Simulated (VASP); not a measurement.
# VAu (R-3m) in VASP: a series of runs

VAu is run at these levels: PBEsol; tasks: single point.

Everything below comes from runs of VASP 6.6.1. Logs are shortened: lines on timing, memory, paths and dates and some standing lists are left out, and cuts for length are marked.

## 1. The cell of the first run

It takes space group R-3m (No. 166, trigonal). The conventional cell has a = 2.821 Å, b = 2.821 Å, c = 13.833 Å, α = 90.00°, β = 90.00°, γ = 120.00°. Within 3.7 Å of V (site symmetry -3m) lie 6 V at 2.82 Å and 6 Au at 2.82 Å. Au (site symmetry -3m) has 6 Au at 2.82 Å and 6 V at 2.82 Å within 3.7 Å.

## 2. Single point, PBEsol, collinear spin, ferromagnetic start

INCAR

```
ALGO = Normal
EDIFF = 1E-6
ENCUT = 500
GGA = PS
GGA_COMPAT = False
ISIF = 2
ISMEAR = -1
ISPIN = 2
LASPH = True
LCHARG = False
LMAXMIX = 4
LORBIT = 11
LREAL = False
LWAVE = False
MAGMOM = 0.2 0
NBANDS = 23
NELM = 200
NUPDOWN = 0.2
PREC = Accurate
SIGMA = 0.05
```

KPOINTS

```
k-points
0
Gamma
  14 14 14
```

POSCAR

```
VAu
1.0
    1.4104010158      0.8142954061      4.6110877943
   -1.4104010158      0.8142954061      4.6110877943
    0.0000000000     -1.6285908123      4.6110877943
V Au
1 1
Direct
    0.5000000000      0.5000000000      0.5000000000
    0.0000000000      0.0000000000      0.0000000000
```

Potentials or basis: VASP PAW PBE potentials, release 64 (V_sv, Au).

On the command line:

```console
> cat potpaw_PBE.64/V_sv/POTCAR potpaw_PBE.64/Au/POTCAR > POTCAR
> mpirun -np 1 vasp_std > vasp.out
```

OUTCAR:

```text
EDIFF = 1E-6
   ENCUT = 500
   GGA = PS
   ISIF = 2
   ISMEAR = -1
   ISPIN = 2
   LASPH = True
   LORBIT = 11
   LREAL = False
   NELM = 200
   NUPDOWN = 0.2
   PREC = Accurate

 ion  position               nearest neighbor table
   1  0.500  0.500  0.500-   2 2.82   2 2.82   2 2.82   2 2.82   2 2.82   2 2.82
   2  0.000  0.000  0.000-   1 2.82   1 2.82   1 2.82   1 2.82   1 2.82   1 2.82

  LATTYP: Found a trigonal (rhomboedric) cell.
 ALAT       =     4.8902391230
 COS(alpha) =     0.8336376570

  Lattice vectors:

 A1 = (   1.4104010158,   0.8142954061,   4.6110877943)
 A2 = (  -1.4104010158,   0.8142954061,   4.6110877943)
 A3 = (   0.0000000000,  -1.6285908123,   4.6110877943)

Analysis of symmetry for initial positions (statically):
=====================================================================
 Subroutine PRICEL returns:
 Original cell was already a primitive cell.

 Routine SETGRP: Setting up the symmetry group for a
 trigonal (rhombohedral) supercell.

 Subroutine GETGRP returns: Found 12 space group operations
 (whereof 12 operations were pure point group operations)
 out of a pool of 12 trial point group operations.

The static configuration has the point symmetry D_3d.

Analysis of symmetry for dynamics (positions and initial velocities):
=====================================================================
 Subroutine PRICEL returns:
 Original cell was already a primitive cell.

 Routine SETGRP: Setting up the symmetry group for a
 trigonal (rhombohedral) supercell.

 Subroutine GETGRP returns: Found 12 space group operations
 (whereof 12 operations were pure point group operations)
 out of a pool of 12 trial point group operations.

The dynamic configuration has the point symmetry D_3d.

Analysis of structural, dynamic, and magnetic symmetry:
=====================================================================
 Subroutine PRICEL returns:
 Original cell was already a primitive cell.

 Routine SETGRP: Setting up the symmetry group for a
 trigonal (rhombohedral) supercell.

 Subroutine GETGRP returns: Found 12 space group operations
 (whereof 12 operations were pure point group operations)
 out of a pool of 12 trial point group operations.

The overall configuration has the point symmetry D_3d.

 Subroutine INISYM returns: Found 12 space group operations
 (whereof 12 operations are pure point group operations),
 and found     1 'primitive' translations

----------------------------------------------------------------------------------------

                                     Primitive cell

  volume of cell :      31.7745

  direct lattice vectors                    reciprocal lattice vectors
     1.410401016  0.814295406  4.611087794     0.354509104  0.204675926  0.072289522
    -1.410401016  0.814295406  4.611087794    -0.354509104  0.204675926  0.072289522
     0.000000000 -1.628590812  4.611087794     0.000000000 -0.409351853  0.072289522

  length of vectors
     4.890239123  4.890239123  4.890239123     0.415685836  0.415685836  0.415685836

  position of ions in fractional coordinates (direct lattice)
     0.500000000  0.500000000  0.500000000
     0.000000000  0.000000000  0.000000000

  ion indices of the primitive-cell ions
   primitive index   ion index
                 1           1
                 2           2

----------------------------------------------------------------------------------------

 KPOINTS: k-points

Automatic generation of k-mesh.
 Grid dimensions read from file:
 generate k-points for:   14   14   14

 Generating k-lattice:

  Cartesian coordinates                     Fractional coordinates (reciprocal lattice)
     0.025322079  0.014619709  0.005163537     0.071428571  0.000000000  0.000000000
    -0.025322079  0.014619709  0.005163537     0.000000000  0.071428571  0.000000000
     0.000000000 -0.029239418  0.005163537     0.000000000  0.000000000  0.071428571

  Length of vectors
     0.029691845  0.029691845  0.029691845

  Shift w.r.t. Gamma in fractional coordinates (k-lattice)
     0.000000000  0.000000000  0.000000000

 Subroutine IBZKPT returns following result:
 ===========================================

 Found    288 irreducible k-points:

 Following reciprocal coordinates:
            Coordinates               Weight
  0.000000  0.000000  0.000000      1.000000
  0.071429 -0.000000 -0.000000      6.000000
  0.142857  0.000000  0.000000      6.000000
  0.214286 -0.000000 -0.000000      6.000000
  0.285714  0.000000  0.000000      6.000000
  0.357143 -0.000000 -0.000000      6.000000
[... 16 lines left out ...]
  0.214286  0.142857  0.000000     12.000000
  0.285714  0.142857 -0.000000     12.000000
 [... further k-points ...]
   k-points           NKPTS =    288   k-points in BZ     NKDIM =    288   number of bands    NBANDS=     23
   number of dos      NEDOS =    301   number of ions     NIONS =      2
   total plane-waves  NPLWV =  46656
   dimension x,y,z NGX =    36 NGY =   36 NGZ =   36
   dimension x,y,z NGXF=    72 NGYF=   72 NGZF=   72
   ions per type =               1   1
   NGX,Y,Z   is equivalent  to a cutoff of  12.24, 12.24, 12.24 a.u.
   NGXF,Y,Z  is equivalent  to a cutoff of  24.48, 24.48, 24.48 a.u.
 SYSTEM =  unknown system
   PREC   = accura    normal or accurate (medium, high low for compatibility)
   ISTART =      0    job   : 0-new  1-cont  2-samecut
   ICHARG =      2    charge: 1-file 2-atom 10-const
   ISPIN  =      2    spin polarized calculation?
   LNONCOLLINEAR =      F non collinear calculations
   LSORBIT =      F    spin-orbit coupling
   LASPH  =      T    aspherical Exc in radial PAW
   ENCUT  =  500.0 eV  36.75 Ry    6.06 a.u.   8.92  8.92  8.92*2*pi/ulx,y,z
   NELM   =    200;   NELMIN=  2; NELMDL= -5     # of ELM steps
   EDIFF  = 0.1E-05   stopping-criterion for ELM
   LREAL  =      F    real-space projection
   EDIFFG = 0.1E-04   stopping-criterion for IOM
   NSW    =      0    number of steps for IOM
   IBRION =     -1    ionic relax: 0-MD 1-quasi-New 2-CG
   NFREE  =      0    steps in history (QN), initial steepest desc. (CG)
   ISIF   =      2    stress and relaxation
   ISYM   =      2    0-nonsym 1-usesym 2-fastsym
   POTIM  = 0.5000    time-step for ionic-motion
   TEBEG  =    0.0;   TEEND  =   0.0 temperature during run
   PSTRESS=    0.0 pullay stress
   NELECT =      24.0000    total number of electrons
   NUPDOWN=       0.2000    fix difference up-down
   EMIN   =  10.00;   EMAX   =-10.00  energy-range for DOS
   EFERMI =   0.00;   METHOD = LEGACY
   ISMEAR =    -1;   SIGMA  =   0.05  broadening in eV -4-tet -1-fermi 0-gaus
   EFERMI_NEDOS =   21; number of points for ismear=-14 and -15
   IALGO  =     38    algorithm
   IMIX   =      4    mixing-type and parameters
     AMIX     =   0.40;   BMIX     =  1.00
     AMIX_MAG =   1.60;   BMIX_MAG =  1.00
  volume/ion in A,a.u.               =      15.89       107.21
  Fermi-wavevector in a.u.,A,eV,Ry     =   1.490913  2.817416 30.243305  2.222820
  Thomas-Fermi vector in A             =   2.603634
   LORBIT       =     11    0 simple, 1 ext, 2 COOP (PROOUT), +10 PAW based schemes
   GGA     = PS    functional components
   LHFCALC =     F    Hartree Fock is set to
   AEXX    =    0.0000 exact exchange contribution
   IVDW    =     0    specifies the selected vdW correction
   LEPSILON=     F    determine dielectric tensor
   LRPA    =     F    only Hartree local field effects (RPA)
 spin polarized calculation
  energy-cutoff  :      500.00
  volume of cell :       31.77
 maximum number of plane-waves:       821
   NGX = 17   NGY = 17   NGZ = 17

 number of electron      23.9999998 magnetization       0.2000000

 Free energy of the ion-electron system (eV)
  ---------------------------------------------------
  ext. energy  EPLUGINS =         0.00000000
  ---------------------------------------------------
  free energy    TOTEN  =       -13.18618068 eV

  energy without entropy =      -13.16584798  energy(sigma->0) =      -13.17601433

 E-fermi :   9.3500     XC(G=0): -12.7479

 val. band max:        9.3833684870   @ k =  -0.0714   0.1429   0.0714
 cond. band min:       9.3526879514   @ k =  -0.1429   0.2143   0.0714
 fundamental gap:     -0.0306805356
 Fermi energy:         9.3881456734

 spin component 1

 k-point     1 :       0.0000    0.0000    0.0000
  band No.  band energies     occupation
      1     -54.8212      1.00000
      2     -28.9047      1.00000
      3     -28.4527      1.00000
      4     -28.4527      1.00000
      5       0.0150      1.00000
      6       2.8145      1.00000
[... 15 lines left out ...]
     22      29.1286      0.00000
     23      29.1286      0.00000
[... 575 lines left out ...]
      1     -54.7899      1.00000
      2     -28.8768      1.00000
      3     -28.6442      1.00000
      4     -28.5113      1.00000
      5       1.9724      1.00000
      6       3.6622      1.00000
[... 15 lines left out ...]
     22      28.1179      0.00000
     23      28.8185      0.00000

 [... further k-points ...]

 spin component 2

 k-point     1 :       0.0000    0.0000    0.0000
  band No.  band energies     occupation
      1     -54.6698      1.00000
      2     -28.7659      1.00000
      3     -28.2963      1.00000
      4     -28.2963      1.00000
      5       0.0400      1.00000
      6       2.8461      1.00000
[... 15 lines left out ...]
     22      29.1700      0.00000
     23      29.1700      0.00000
[... 575 lines left out ...]
      1     -54.6384      1.00000
      2     -28.7378      1.00000
      3     -28.4882      1.00000
      4     -28.3550      1.00000
      5       1.9985      1.00000
      6       3.6851      1.00000
[... 15 lines left out ...]
     22      28.1667      0.00000
     23      28.8466      0.00000

 [... further k-points ...]

------------------------ aborting loop because EDIFF is reached ----------------------------------------

  FORCE on cell =-STRESS in cart. coord.  units (eV):
  Direction    XX          YY          ZZ          XY          YZ          ZX
  --------------------------------------------------------------------------------------
  -------------------------------------------------------------------------------------
  Total       -1.9944859     -1.9944859     -1.4768944      0.0000000      0.0000000      0.0000000
  in kB     -100.5685813   -100.5685813    -74.4699030      0.0000000      0.0000000      0.0000000
  external PRESSURE =     -91.8690218 kB  Pullay stress =       0.0000000 kB

 VOLUME and BASIS-vectors are now :
 -----------------------------------------------------------------------------
  energy-cutoff  :      500.00
  volume of cell :       31.77
      direct lattice vectors                 reciprocal lattice vectors
     1.410401016  0.814295406  4.611087794     0.354509104  0.204675926  0.072289522
    -1.410401016  0.814295406  4.611087794    -0.354509104  0.204675926  0.072289522
     0.000000000 -1.628590812  4.611087794     0.000000000 -0.409351853  0.072289522

 POSITION                                       TOTAL-FORCE (eV/Angst)
 -----------------------------------------------------------------------------------
      0.00000     -0.00000      6.91663        -0.000000     -0.000000      0.000000
      0.00000      0.00000      0.00000         0.000000      0.000000     -0.000000
 -----------------------------------------------------------------------------------
    total drift:                                0.000000     -0.000000      0.000000

  FREE ENERGIE OF THE ION-ELECTRON SYSTEM (eV)
  ---------------------------------------------------
  free  energy   TOTEN  =       -13.1861806798 eV

  energy  without entropy=      -13.1658479833  energy(sigma->0) =      -13.17601433

 total charge

# of ion       s       p       d       tot
------------------------------------------
    1        2.274   6.158   2.947  11.380
    2        0.634   0.500   8.625   9.759
--------------------------------------------------
tot          2.908   6.659  11.572  21.139

 magnetization (x)

# of ion       s       p       d       tot
------------------------------------------
    1        0.002   0.005   0.152   0.159
    2        0.000   0.002   0.011   0.013
--------------------------------------------------
tot          0.002   0.007   0.163   0.172
```

Run time: 16 min. Hardware: 1 thread of Intel Xeon Platinum 8259CL at 2.50GHz (Skylake/Cascade Lake), shared host; peak memory 0.47 GiB.

Results:

* Free energy: -13.1862 eV
* Pressure: -9.2 GPa
* Net moment: 0.20 μB per cell
* Site moments: V +0.16; Au +0.01 μB
* Valence electrons inside the program's atomic spheres: V 11.38; Au 9.76

Stress tensor (GPa, compression positive):
```
-10.06   0.00   0.00
  0.00 -10.06   0.00
  0.00   0.00  -7.45
```

Caveat: the cell stands under tension; the PAW data sets were made with another functional, which shifts forces and pressure a little; spin-orbit coupling is left out, which moves the levels of the heavy elements; the total moment is fixed, so each spin has its own Fermi level and the state may be an excited one.

## 3. Single point, PBEsol, collinear spin, ferromagnetic start

INCAR

```
  PREC = Accurate
  ENCUT = 500
  EDIFF = 1E-6
  ISMEAR = -1
  SIGMA = 0.05
  LREAL = False
  LASPH = True
  NELM = 200
  ALGO = Normal
  ISIF = 2
  LWAVE = False
  LCHARG = False
  ISPIN = 2
  MAGMOM = 1.6 0
  LORBIT = 11
  NUPDOWN = 1.6
  LMAXMIX = 4
  GGA = PS
  NBANDS = 23
  GGA_COMPAT = False
```

KPOINTS

```
regular mesh
0
Gamma
  14 14 14
```

POSCAR is that of step 2.

Potentials or basis: VASP PAW PBE potentials, release 64 (V_sv, Au).

On the command line:

```console
> cat potpaw_PBE.64/V_sv/POTCAR potpaw_PBE.64/Au/POTCAR > POTCAR
> mpirun -np 1 vasp_std > vasp.out
```

OUTCAR:

```text
PREC = Accurate
   ENCUT = 500
   EDIFF = 1E-6
   ISMEAR = -1
   LREAL = False
   LASPH = True
   NELM = 200
   ISIF = 2
   ISPIN = 2
   LORBIT = 11
   NUPDOWN = 1.6
   GGA = PS

 ion  position               nearest neighbor table
   1  0.500  0.500  0.500-   2 2.82   2 2.82   2 2.82   2 2.82   2 2.82   2 2.82
   2  0.000  0.000  0.000-   1 2.82   1 2.82   1 2.82   1 2.82   1 2.82   1 2.82

  LATTYP: Found a trigonal (rhomboedric) cell.
 ALAT       =     4.8902391230
 COS(alpha) =     0.8336376570

  Lattice vectors:
[... 1463 lines left out ...]
  external PRESSURE =     -50.4846218 kB  Pullay stress =       0.0000000 kB

 VOLUME and BASIS-vectors are now :
 -----------------------------------------------------------------------------
  energy-cutoff  :      500.00
  volume of cell :       31.77
      direct lattice vectors                 reciprocal lattice vectors
     1.410401016  0.814295406  4.611087794     0.354509104  0.204675926  0.072289522
    -1.410401016  0.814295406  4.611087794    -0.354509104  0.204675926  0.072289522
     0.000000000 -1.628590812  4.611087794     0.000000000 -0.409351853  0.072289522

 POSITION                                       TOTAL-FORCE (eV/Angst)
 -----------------------------------------------------------------------------------
      0.00000     -0.00000      6.91663         0.000000     -0.000000      0.000000
      0.00000      0.00000      0.00000        -0.000000      0.000000     -0.000000
 -----------------------------------------------------------------------------------
    total drift:                                0.000000     -0.000000      0.000000

  FREE ENERGIE OF THE ION-ELECTRON SYSTEM (eV)
  ---------------------------------------------------
  free  energy   TOTEN  =       -13.0541976519 eV

  energy  without entropy=      -13.0335867234  energy(sigma->0) =      -13.04389219

 total charge

# of ion       s       p       d       tot
------------------------------------------
    1        2.274   6.158   2.965  11.398
    2        0.633   0.498   8.636   9.766
--------------------------------------------------
tot          2.907   6.656  11.601  21.164

 magnetization (x)

# of ion       s       p       d       tot
------------------------------------------
    1        0.011   0.036   1.226   1.273
    2        0.003   0.016   0.079   0.099
--------------------------------------------------
tot          0.014   0.052   1.305   1.372
```

It took 10 min on 1 thread of Intel Xeon Platinum 8488C (Sapphire Rapids), shared host; peak memory 0.47 GiB.

What came out:

```
Free energy                                           : -13.0542 eV
Pressure                                              : -5.0 GPa
Net moment                                            : 1.60 μB per cell
Site moments                                          : V +1.27; Au +0.10 μB
Valence electrons inside the program's atomic spheres : V 11.40; Au 9.77
```

Caveat: the cell stands under tension; the PAW data sets were made with another functional, which shifts forces and pressure a little; spin-orbit coupling is left out, which moves the levels of the heavy elements; the total moment is fixed, so each spin has its own Fermi level and the state may be an excited one.

## 4. Single point, PBEsol, collinear spin, ferromagnetic start

INCAR is that of step 3.

KPOINTS is that of step 3.

POSCAR is that of step 3.

On the command line:

```console
> cat potpaw_PBE.64/V_sv/POTCAR potpaw_PBE.64/Au/POTCAR > POTCAR
> mpirun -np 1 vasp_std > vasp.out
```

Wall time 10 min (1 thread of Oxide Virtual Turin-like, shared host); peak memory 0.45 GiB.

It converged, with:

```yaml
Free_energy: -13.0542 eV
Pressure: -5.0 GPa
Net_moment: 1.60 μB per cell
Site_moments: V +1.27; Au +0.10 μB
Valence_electrons_inside_the_program's_atomic_spheres: V 11.40; Au 9.77
```

Stress tensor (GPa, compression positive):
```
-4.62  0.00  0.00
 0.00 -4.62  0.00
 0.00  0.00 -5.91
```

Caveat: the cell stands under tension; the PAW data sets were made with another functional, which shifts forces and pressure a little; spin-orbit coupling is left out, which moves the levels of the heavy elements; the total moment is fixed, so each spin has its own Fermi level and the state may be an excited one.
